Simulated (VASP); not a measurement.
# Zn36H2CO38 in VASP: single point with RPBE

Aim: the single point of Zn36H2CO38 with RPBE.

Everything below comes from runs of VASP 6.6.1. Logs are shortened: lines on timing, memory, paths and dates and some standing lists are left out, and cuts for length are marked.

## 1. The cell of the first run

The cell holds a slab with vacuum, 77 atoms: a = 9.750 Å, b = 10.414 Å, c = 22.067 Å, α = 90.00°, β = 90.00°, γ = 90.00°.

## 2. Single point, RPBE

INCAR reads:

```
SYSTEM = Zn36H2CO38
PREC = Accurate
ENCUT = 520
EDIFF = 1E-6
ISMEAR = 0
SIGMA = 0.03
LREAL = Auto
LASPH = .True.
NELM = 120
ALGO = Normal
ISIF = 2
LWAVE = .False.
LCHARG = .False.
GGA = RP
NBANDS = 377
GGA_COMPAT = .False.
NELMDL = -8
NCORE = 4
```

KPOINTS reads:

```
Automatic mesh
0
Gamma
  1 1 1
  0 0 0
```

POSCAR reads:

```
Zn36H2CO38
1.0
    9.7500000000      0.0000000000      0.0000000000
    0.0000000000     10.4140000000      0.0000000000
    0.0000000000      0.0000000000     22.0673593120
Zn O C H
36 38 1 2
Direct
    0.1666666700      0.0000000000      0.1132895000
    0.0000000000      0.2500000000      0.1558045100
   -0.0012334300      0.0017715300      0.2425084800
    0.1661074800      0.2548831200      0.2822723500
    0.1592724700      0.0029920300      0.3704860900
    0.0000915300      0.2712972600      0.3989524600
    0.1666666700      0.5000000000      0.1132895000
    0.0000000000      0.7500000000      0.1558045100
   -0.0005651500      0.5041335200      0.2424771700
    0.1689985600      0.7529365100      0.2839927600
    0.1646950200      0.5060009500      0.3730583100
    0.0016878300      0.7696302100      0.4010017200
    0.5000000000      0.0000000000      0.1132895000
    0.3333333300      0.2500000000      0.1558045100
    0.3332604000      0.0038422700      0.2415179300
    0.5005322900      0.2545816800      0.2822184100
    0.5076258800      0.0026917800      0.3702766700
    0.3335009500      0.2769316500      0.3975006800
    0.5000000000      0.5000000000      0.1132895000
    0.3333333300      0.7500000000      0.1558045100
    0.3333383500      0.5030769200      0.2423494000
    0.4979765700      0.7530812800      0.2836539900
    0.5021274500      0.5060811300      0.3728462800
    0.3336513200      0.7395653200      0.4177546100
    0.8333333300      0.0000000000      0.1132895000
    0.6666666700      0.2500000000      0.1558045100
    0.6681669600      0.0018328500      0.2424781200
    0.8334132200      0.2543184000      0.2827569400
    0.8335214700      0.0015691800      0.3759982100
    0.6664321400      0.2710670900      0.3989053700
    0.8333333300      0.5000000000      0.1132895000
    0.6666666700      0.7500000000      0.1558045100
    0.6672638200      0.5039998000      0.2424564900
    0.8333837900      0.7533373000      0.2836513600
    0.8331470400      0.5038487100      0.3747708600
    0.6645918600      0.7695580600      0.4011669000
    0.1666666700      0.1885000000      0.1132895000
    0.0000000000      0.4385000000      0.1558045100
   -0.0000989500      0.1914613500      0.2432007300
    0.1663869000      0.4442754900      0.2844044600
    0.1682470600      0.1924070000      0.3708602900
    0.0005502400      0.4472531200      0.4127497600
    0.1666666700      0.6885000000      0.1132895000
    0.0000000000      0.9385000000      0.1558045100
    0.0006606200      0.6937456500      0.2435728500
    0.1677868900      0.9441340500      0.2844974100
    0.1690579500      0.6965969500      0.3707503700
    0.0015537900      0.9469090000      0.4146366300
    0.5000000000      0.1885000000      0.1132895000
    0.3333333300      0.4385000000      0.1558045100
    0.3332370300      0.1928778100      0.2431967800
    0.5003104900      0.4439646600      0.2842800200
    0.4984113100      0.1921031500      0.3707729800
    0.3334974700      0.4523408900      0.4121527100
    0.5000000000      0.6885000000      0.1132895000
    0.3333333300      0.9385000000      0.1558045100
    0.3332869900      0.6922988600      0.2425339900
    0.4989743400      0.9442380700      0.2842713900
    0.4982241400      0.6963451600      0.3700828800
    0.3334538100      0.9427558000      0.4112798400
    0.8333333300      0.1885000000      0.1132895000
    0.6666666700      0.4385000000      0.1558045100
    0.6669290800      0.1914885800      0.2431851200
    0.8333700800      0.4442604500      0.2849252800
    0.8333797000      0.1920494500      0.3707488400
    0.6659540700      0.4469696300      0.4127400500
    0.8333333300      0.6885000000      0.1132895000
    0.6666666700      0.9385000000      0.1558045100
    0.6664179600      0.6936001800      0.2434314300
    0.8334283400      0.9437735200      0.2859448500
    0.8332354500      0.6944140400      0.3720186200
    0.6653826400      0.9470035900      0.4144929800
    0.3447604500      0.7475916200      0.5035254100
    0.3646168200      0.6493523400      0.5935703400
    0.3536783000      0.6453263200      0.5385739800
    0.3504733200      0.5515346200      0.5138717400
    0.3346067100      0.9600611800      0.4547011300
```

Potentials or basis: VASP PAW PBE potentials, release 64 (Zn, O, C, H).

The run is started by

```bash
cat potpaw_PBE.64/Zn/POTCAR potpaw_PBE.64/O/POTCAR potpaw_PBE.64/C/POTCAR potpaw_PBE.64/H/POTCAR > POTCAR
mpirun -np 4 vasp_gam > vasp.out
```

OUTCAR:

```text
SYSTEM = Zn36H2CO38
   PREC = Accurate
   ENCUT = 520
   EDIFF = 1E-6
   ISMEAR = 0
   LREAL = Auto
   LASPH = .True.
   NELM = 120
   ISIF = 2
   GGA = RP
   NELMDL = -8

 ion  position               nearest neighbor table
   1  0.167  0.000  0.113-  37 1.96  56 1.98  44 1.98
   2  0.000  0.250  0.156-  38 1.96  37 1.98  61 1.98  39 2.02
   3  0.999  0.002  0.243-  70 1.97  39 1.98  46 1.98  44 2.02
   4  0.166  0.255  0.282-  39 1.95  51 1.95  40 1.97  41 2.06  18 3.03   6 3.05
   5  0.159  0.003  0.370-  48 1.91  41 1.97  46 2.00  60 2.02  12 2.95
   6  0.000  0.271  0.399-  42 1.86  65 1.93  41 1.94  35 2.97  11 2.98  28 3.04   4 3.05
   7  0.167  0.500  0.113-  43 1.96  50 1.98  38 1.98
   8  0.000  0.750  0.156-  44 1.96  43 1.98  67 1.98  45 2.02
   9  0.999  0.504  0.242-  64 1.97  40 1.97  45 1.97  38 2.03
  10  0.169  0.753  0.284-  57 1.95  45 1.97  46 1.99  47 2.00
  11  0.165  0.506  0.373-  42 1.92  54 1.94  47 1.99  40 2.06  18 2.95   6 2.98
  12  0.002  0.770  0.401-  48 1.87  47 1.92  71 1.93   5 2.95  29 2.97
  13  0.500  0.000  0.113-  49 1.96  56 1.98  68 1.98
  14  0.333  0.250  0.156-  50 1.96  37 1.98  49 1.98  51 2.02
  15  0.333  0.004  0.242-  51 1.97  58 1.97  46 1.97  56 2.01
  16  0.501  0.255  0.282-  63 1.95  51 1.95  52 1.97  53 2.06  18 3.03  30 3.05
  17  0.508  0.003  0.370-  72 1.91  53 1.97  58 1.99  60 2.02  36 2.95
[... 40 lines left out ...]
  58  0.499  0.944  0.284-  15 1.97  27 1.98  22 1.99  17 1.99
  59  0.498  0.696  0.370-  36 1.92  24 1.97  23 1.98  22 2.00
  60  0.333  0.943  0.411-  77 0.98   5 2.02  17 2.02  24 2.12
  61  0.833  0.188  0.113-  25 1.96  26 1.98   2 1.98
  62  0.667  0.438  0.156-  26 1.96  31 1.98  19 1.98  33 2.03
  63  0.667  0.191  0.243-  16 1.95  28 1.96  27 1.98  26 2.02
  64  0.833  0.444  0.285-   9 1.97  33 1.97  28 1.98  35 2.08
  65  0.833  0.192  0.371-   6 1.93  30 1.93  29 1.99  28 2.05
  66  0.666  0.447  0.413-  30 1.86  23 1.92  35 1.93
  67  0.833  0.688  0.113-  31 1.96  32 1.98   8 1.98
  68  0.667  0.938  0.156-  32 1.96  25 1.98  13 1.98  27 2.02
  69  0.666  0.694  0.243-  34 1.96  22 1.97  33 1.97  32 2.02
  70  0.833  0.944  0.286-  27 1.97   3 1.97  34 1.98  29 2.08
  71  0.833  0.694  0.372-  12 1.93  36 1.93  35 1.99  34 2.04
  72  0.665  0.947  0.414-  36 1.87  17 1.91  29 1.93
  73  0.345  0.748  0.504-  75 1.32  24 1.90
  74  0.365  0.649  0.594-  75 1.22
  75  0.354  0.645  0.539-  76 1.12  74 1.22  73 1.32
  76  0.350  0.552  0.514-  75 1.12
  77  0.335  0.960  0.455-  60 0.98

  LATTYP: Found a simple orthorhombic cell.
 ALAT       =     9.7500000000
 B/A-ratio  =     1.0681025641
 C/A-ratio  =     2.2633189038

  Lattice vectors:

 A1 = (   9.7500000000,   0.0000000000,   0.0000000000)
 A2 = (   0.0000000000,  10.4140000000,   0.0000000000)
 A3 = (   0.0000000000,   0.0000000000,  22.0673593120)

Analysis of symmetry for initial positions (statically):
=====================================================================
 Subroutine PRICEL returns:
 Original cell was already a primitive cell.

 Routine SETGRP: Setting up the symmetry group for a
 simple orthorhombic supercell.

 Subroutine GETGRP returns: Found  1 space group operations
 (whereof  1 operations were pure point group operations)
 out of a pool of  8 trial point group operations.

The static configuration has the point symmetry C_1 .

Analysis of symmetry for dynamics (positions and initial velocities):
=====================================================================
 Subroutine PRICEL returns:
 Original cell was already a primitive cell.

 Routine SETGRP: Setting up the symmetry group for a
 simple orthorhombic supercell.

 Subroutine GETGRP returns: Found  1 space group operations
 (whereof  1 operations were pure point group operations)
 out of a pool of  8 trial point group operations.

The dynamic configuration has the point symmetry C_1 .

[... 193 lines left out ...]
     0.102564103  0.096024582  0.045315798

  Shift w.r.t. Gamma in fractional coordinates (k-lattice)
     0.000000000  0.000000000  0.000000000

 Subroutine IBZKPT returns following result:
 ===========================================

 Found      1 irreducible k-points:

 Following reciprocal coordinates:
            Coordinates               Weight
  0.000000  0.000000  0.000000      1.000000
   k-points           NKPTS =      1   k-points in BZ     NKDIM =      1   number of bands    NBANDS=    377
   number of dos      NEDOS =    301   number of ions     NIONS =     77
   total plane-waves  NPLWV = ******
   dimension x,y,z NGX =    80 NGY =   80 NGZ =  168
   dimension x,y,z NGXF=   160 NGYF=  160 NGZF=  336
   ions per type =              36  38   1   2
   NGX,Y,Z   is equivalent  to a cutoff of  13.64, 12.77, 12.66 a.u.
   NGXF,Y,Z  is equivalent  to a cutoff of  27.28, 25.54, 25.31 a.u.
 SYSTEM =  Zn36H2CO38
   PREC   = accura    normal or accurate (medium, high low for compatibility)
   ISTART =      0    job   : 0-new  1-cont  2-samecut
   ICHARG =      2    charge: 1-file 2-atom 10-const
   ISPIN  =      1    spin polarized calculation?
   LNONCOLLINEAR =      F non collinear calculations
   LSORBIT =      F    spin-orbit coupling
   LASPH  =      T    aspherical Exc in radial PAW
   ENCUT  =  520.0 eV  38.22 Ry    6.18 a.u.  18.13 19.36 41.03*2*pi/ulx,y,z
   NELM   =    120;   NELMIN=  2; NELMDL= -8     # of ELM steps
   EDIFF  = 0.1E-05   stopping-criterion for ELM
   LREAL  =      T    real-space projection
   EDIFFG = 0.1E-04   stopping-criterion for IOM
   NSW    =      0    number of steps for IOM
   IBRION =     -1    ionic relax: 0-MD 1-quasi-New 2-CG
   NFREE  =      0    steps in history (QN), initial steepest desc. (CG)
   ISIF   =      2    stress and relaxation
   ISYM   =      2    0-nonsym 1-usesym 2-fastsym
   POTIM  = 0.5000    time-step for ionic-motion
   TEBEG  =    0.0;   TEEND  =   0.0 temperature during run
   PSTRESS=    0.0 pullay stress
   NELECT =     666.0000    total number of electrons
   NUPDOWN=      -1.0000    fix difference up-down
   EMIN   =  10.00;   EMAX   =-10.00  energy-range for DOS
   EFERMI =   0.00;   METHOD = LEGACY
   ISMEAR =     0;   SIGMA  =   0.03  broadening in eV -4-tet -1-fermi 0-gaus
   EFERMI_NEDOS =   21; number of points for ismear=-14 and -15
   IALGO  =     38    algorithm
   IMIX   =      4    mixing-type and parameters
     AMIX     =   0.40;   BMIX     =  1.00
     AMIX_MAG =   1.60;   BMIX_MAG =  1.00
  volume/ion in A,a.u.               =      29.10       196.37
  Fermi-wavevector in a.u.,A,eV,Ry     =   1.092552  2.064624 16.240860  1.193670
  Thomas-Fermi vector in A             =   2.228820
   LORBIT       =      0    0 simple, 1 ext, 2 COOP (PROOUT), +10 PAW based schemes
   GGA     = RP    functional components
   LHFCALC =     F    Hartree Fock is set to
   AEXX    =    0.0000 exact exchange contribution
   IVDW    =     0    specifies the selected vdW correction
   LEPSILON=     F    determine dielectric tensor
   LRPA    =     F    only Hartree local field effects (RPA)
 non-spin polarized calculation
 Gauss-broadening in eV      SIGMA  =   0.03
  energy-cutoff  :      520.00
  volume of cell :     2240.64
 maximum number of plane-waves:     30177
 NGX is ok and might be reduce to    80
   NGX = 37   NGY = 39   NGZ = 83

 number of electron     666.0000017 magnetization

 Free energy of the ion-electron system (eV)
  ---------------------------------------------------
  ext. energy  EPLUGINS =         0.00000000
  ---------------------------------------------------
  free energy    TOTEN  =      -311.45338875 eV

  energy without entropy =     -311.45338875  energy(sigma->0) =     -311.45338875

 E-fermi :  -2.4256     XC(G=0):  -4.9242

 val. band max:       -2.6123697168   @ k =   0.0000   0.0000   0.0000
 cond. band min:      -2.0295368938   @ k =   0.0000   0.0000   0.0000
 fundamental gap:      0.5828328230
 Fermi energy:        -2.4255727701

 k-point     1 :       0.0000    0.0000    0.0000
  band No.  band energies     occupation
      1     -23.2344      2.00000
      2     -22.5650      2.00000
      3     -21.2453      2.00000
      4     -21.1067      2.00000
      5     -21.0768      2.00000
      6     -21.0124      2.00000
[... 337 lines left out ...]
    344       0.9819      0.00000
    345       1.0871      0.00000
 [bands above 345 left out]

------------------------ aborting loop because EDIFF is reached ----------------------------------------

  FORCE on cell =-STRESS in cart. coord.  units (eV):
  Direction    XX          YY          ZZ          XY          YZ          ZX
  --------------------------------------------------------------------------------------
  -------------------------------------------------------------------------------------
  Total       55.3123732     46.1737970     25.0722546     -0.0273988     -3.3189757      0.1008626
  in kB       39.5512596     33.0166964     17.9279824     -0.0195916     -2.3732424      0.0721221
  external PRESSURE =      30.1653128 kB  Pullay stress =       0.0000000 kB

 VOLUME and BASIS-vectors are now :
 -----------------------------------------------------------------------------
  energy-cutoff  :      520.00
  volume of cell :     2240.64
      direct lattice vectors                 reciprocal lattice vectors
     9.750000000  0.000000000  0.000000000     0.102564103  0.000000000  0.000000000
     0.000000000 10.414000000  0.000000000     0.000000000  0.096024582  0.000000000
     0.000000000  0.000000000 22.067359312     0.000000000  0.000000000  0.045315798

 POSITION                                       TOTAL-FORCE (eV/Angst)
 -----------------------------------------------------------------------------------
      1.62500      0.00000      2.50000        -0.016049      1.084423      0.691109
      0.00000      2.60350      3.43819        -0.005721     -0.819558     -0.753756
      9.73797      0.01845      5.35152        -0.000164     -0.020396     -0.050314
      1.61955      2.65435      6.22901        -0.000434     -0.009578      0.054638
      1.55291      0.03116      8.17565         0.023212      0.002752      0.081746
      0.00089      2.82529      8.80383         0.010041     -0.094800      0.292266
[... 69 lines left out ...]
      3.41711      5.74368     11.33979         0.000373      0.009385      0.056434
      3.26242      9.99808     10.03405        -0.000481      0.026223      0.071779
 -----------------------------------------------------------------------------------
    total drift:                               -0.002044      0.029277      0.041061

  FREE ENERGIE OF THE ION-ELECTRON SYSTEM (eV)
  ---------------------------------------------------
  free  energy   TOTEN  =      -311.4533887512 eV

  energy  without entropy=     -311.4533887512  energy(sigma->0) =     -311.45338875
```

Wall time 11 min (4 MPI ranks of AMD EPYC 7R13 (Zen 3), shared host); peak memory 0.64 GiB.

Results:

| Quantity | Value |
| --- | --- |
| Free energy | -311.4534 eV |
| Largest force | 1.296 eV/Å |

Forces in eV/Å, atoms in the order of the input:
```
Zn  -0.016  1.084  0.691
Zn  -0.006 -0.820 -0.754
Zn   0.000 -0.020 -0.050
Zn   0.000 -0.010  0.055
Zn   0.023  0.003  0.082
Zn   0.010 -0.095  0.292
Zn   0.001  1.090  0.702
Zn   0.010 -0.868 -0.715
Zn  -0.005 -0.017 -0.060
Zn  -0.013  0.001  0.027
Zn  -0.008 -0.022  0.054
Zn  -0.034 -0.105  0.291
Zn   0.016  1.084  0.692
Zn   0.000 -0.795 -0.798
Zn  -0.003 -0.014 -0.057
Zn   0.004 -0.005  0.051
Zn  -0.019 -0.003  0.081
Zn  -0.002 -0.078  0.273
Zn  -0.001  1.089  0.702
Zn  -0.002 -0.861 -0.796
Zn   0.004 -0.021 -0.053
Zn   0.015 -0.005  0.030
Zn   0.012 -0.021  0.049
Zn  -0.016 -0.032  0.110
Zn   0.000  1.086  0.697
Zn   0.006 -0.818 -0.755
Zn   0.000 -0.021 -0.052
Zn  -0.001  0.000  0.049
Zn  -0.004 -0.004  0.078
Zn  -0.004 -0.100  0.296
Zn   0.000  1.079  0.697
Zn  -0.007 -0.866 -0.724
Zn   0.002 -0.015 -0.057
Zn  -0.001 -0.004  0.053
Zn   0.005 -0.006  0.065
Zn   0.029 -0.093  0.293
O    0.005 -0.472 -0.106
O   -0.005  0.201 -0.605
O   -0.001  0.006 -0.032
O    0.003  0.026  0.052
O    0.015 -0.066  0.051
O    0.002  0.145  0.367
O   -0.015 -0.450 -0.123
O    0.000  0.217 -0.608
O    0.008  0.019 -0.030
O    0.012  0.010  0.016
O    0.029  0.001  0.009
O    0.002  0.148  0.390
O   -0.004 -0.472 -0.105
O    0.000  0.185 -0.656
O    0.000  0.008 -0.025
O   -0.006  0.024  0.057
O   -0.018 -0.065  0.050
O   -0.005  0.124  0.294
O    0.014 -0.451 -0.123
O   -0.001  0.211 -0.682
O   -0.007  0.013 -0.038
O   -0.010  0.010  0.023
O   -0.032  0.007  0.003
O   -0.003  0.053  0.193
O    0.000 -0.468 -0.110
O    0.005  0.200 -0.617
O    0.002  0.003 -0.032
O    0.000  0.026  0.061
O   -0.003 -0.064  0.039
O    0.001  0.143  0.368
O    0.004 -0.452 -0.104
O    0.002  0.219 -0.618
O   -0.007  0.019 -0.032
O    0.002  0.027  0.065
O    0.002 -0.047  0.039
O    0.006  0.143  0.383
O   -0.027  0.367  0.032
O    0.078 -0.011  0.922
C   -0.041 -0.373 -0.436
H    0.000  0.009  0.056
H    0.000  0.026  0.072
```

Caveat: the k points lie up to 0.64 Å⁻¹ apart; there is no dipole correction, which matters where the two faces differ; the PAW data sets were made with another functional, which shifts forces and pressure a little.
